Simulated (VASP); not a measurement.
A run of VASP 6.6.1:

INCAR

```
SYSTEM = Li2S
PREC = Accurate
ENCUT = 750
EDIFF = 1E-8
ISMEAR = 0
SIGMA = 0.01
LREAL = .FALSE.
LASPH = .TRUE.
NELM = 120
ALGO = Normal
ISIF = 2
LWAVE = .FALSE.
LCHARG = .TRUE.
GGA = PS
NBANDS = 13
IBRION = 8
NSW = 1
GGA_COMPAT = .FALSE.
```

KPOINTS

```
regular mesh
0
G
  8 8 8
  0 0 0
```

The input POSCAR:

```
Li2S
1.0
    2.6710725593      2.6710725593      0.0000000000
   -2.6710725593      2.6710725593      0.0000000000
    0.0000000000      2.6710725593      2.6710725593
Li S
2 1
Direct
    0.2500000000      0.7500000000      0.5000000000
    0.7500000000      0.2500000000      0.5000000000
    0.0000000000      0.0000000000      0.0000000000
```

Potentials or basis: VASP PAW PBE potentials, release 64 (Li_sv, S).

Run with:

```sh
$ cat potpaw_PBE.64/Li_sv/POTCAR potpaw_PBE.64/S/POTCAR > POTCAR
$ mpirun -np 1 vasp_std > vasp.out
```

Hardware: 1 thread of AMD EPYC 9R45 96-Core Processor (Zen 5), with other jobs on the host.

Estimate the wall time of this run.

Wall time 4.3 min on 1 thread of AMD EPYC 9R45 96-Core Processor (Zen 5), with other jobs on the host, peak memory 0.32 GiB. Counts: scf iterations 58, k points 29.
